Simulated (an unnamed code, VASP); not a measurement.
One calculation of Zr2Cl, two programs

The input INCAR:

```
PREC = Accurate
ENCUT = 500
EDIFF = 1E-6
ISMEAR = 0
SIGMA = 0.2
LREAL = F
LASPH = T
NELM = 120
ALGO = Normal
ISIF = 2
LWAVE = F
LCHARG = F
GGA = PE
NBANDS = 74
GGA_COMPAT = F
```

The input KPOINTS:

```
Automatic mesh
0
Gamma
  6 4 6
```

POSCAR

```
Zr2Cl
1.0
    1.6702652357     -2.8929842504      0.0000000000
   -5.0107957072     -2.8929842504      0.0000000000
    0.0000000000      1.9286561669    -15.1878874316
Zr Cl
8 4
Direct
    0.8759836638      0.9586612213      0.7519673276
    0.3759836638      0.4586612213      0.7519673276
    0.4577757138      0.8192585713      0.9155514276
    0.9577757138      0.3192585713      0.9155514276
    0.6240163362      0.5413387787      0.2480326724
    0.1240163362      0.0413387787      0.2480326724
    0.0422242862      0.6807414287      0.0844485724
    0.5422242862      0.1807414287      0.0844485724
    0.8174112030      0.6058037343      0.6348224060
    0.3174112030      0.1058037343      0.6348224060
    0.6825887970      0.8941962657      0.3651775940
    0.1825887970      0.3941962657      0.3651775940
```

Input for the unnamed code:

```yaml
crystal:
  lattice:
    - [1.6702652357, -2.8929842504, 0.0]
    - [-5.0107957072, -2.8929842504, 0.0]
    - [0.0, 1.9286561669, -15.1878874316]
  atoms:
    - { symbol: Zr, position: [0.8759836638, 0.9586612213, 0.7519673276] }
    - { symbol: Zr, position: [0.3759836638, 0.4586612213, 0.7519673276] }
    - { symbol: Zr, position: [0.4577757138, 0.8192585713, 0.9155514276] }
    - { symbol: Zr, position: [0.9577757138, 0.3192585713, 0.9155514276] }
    - { symbol: Zr, position: [0.6240163362, 0.5413387787, 0.2480326724] }
    - { symbol: Zr, position: [0.1240163362, 0.0413387787, 0.2480326724] }
    - { symbol: Zr, position: [0.0422242862, 0.6807414287, 0.0844485724] }
    - { symbol: Zr, position: [0.5422242862, 0.1807414287, 0.0844485724] }
    - { symbol: Cl, position: [0.817411203, 0.6058037343, 0.634822406] }
    - { symbol: Cl, position: [0.317411203, 0.1058037343, 0.634822406] }
    - { symbol: Cl, position: [0.682588797, 0.8941962657, 0.365177594] }
    - { symbol: Cl, position: [0.182588797, 0.3941962657, 0.365177594] }
basis:
  ecutwfc: 420
kpoints:
  mp_grid: { grid: [6, 4, 6] }
hamiltonian:
  xc: pbe
scf:
  occupations: { method: gaussian, width: 0.2 }
  lower_state_search: "off"
output:
  forces: true
  stress: true
  eigenvalues: true
```

Alike in both runs: task single point; functional PBE; k mesh 6 × 4 × 6; occupations gaussian, width 0.2 eV; no spin polarisation.

|  | VASP | unnamed code |
| --- | --- | --- |
| version | VASP 6.6.1 | unnamed code |
| potentials or method | VASP PAW PBE potentials, release 64 (Zr_sv, Cl) | scalar-relativistic, plane waves, PAW |
| plane-wave cutoff (eV) | 500 | 420 |
| valence electrons in the cell | 124 | 124 |

```tsv
	VASP	unnamed code	unnamed code less VASP
gap on the k mesh at the Fermi level (eV)	none	none	-
pressure (GPa)	0.1	0.1	0.00
traceless stress, the component that is largest in VASP (GPa)	0.18	0.15	-0.033
rms of the force components (eV/Å)	0.021	0.020	-0.0011
```

Atom by atom the forces differ by 0.006 eV/Å (rms over components). A gap of «none» marks a metal or a gap that the smearing closes. With one functional, cell and mesh, what is left measures potentials, basis and numerics.

Time and hardware:

- unnamed code: 119 s of wall time on 1 thread of an Intel Xeon at 2.5 GHz (Skylake/Cascade Lake), started by `dft run input.yaml --threads 1 --pin off --max-ram 2560MiB --backend cpu --events-out ev --progress --plain --runs-dir out`.

Each run was timed once on a shared host, so it is rough. A time includes anything else that the run computed. The unnamed code was a development build.
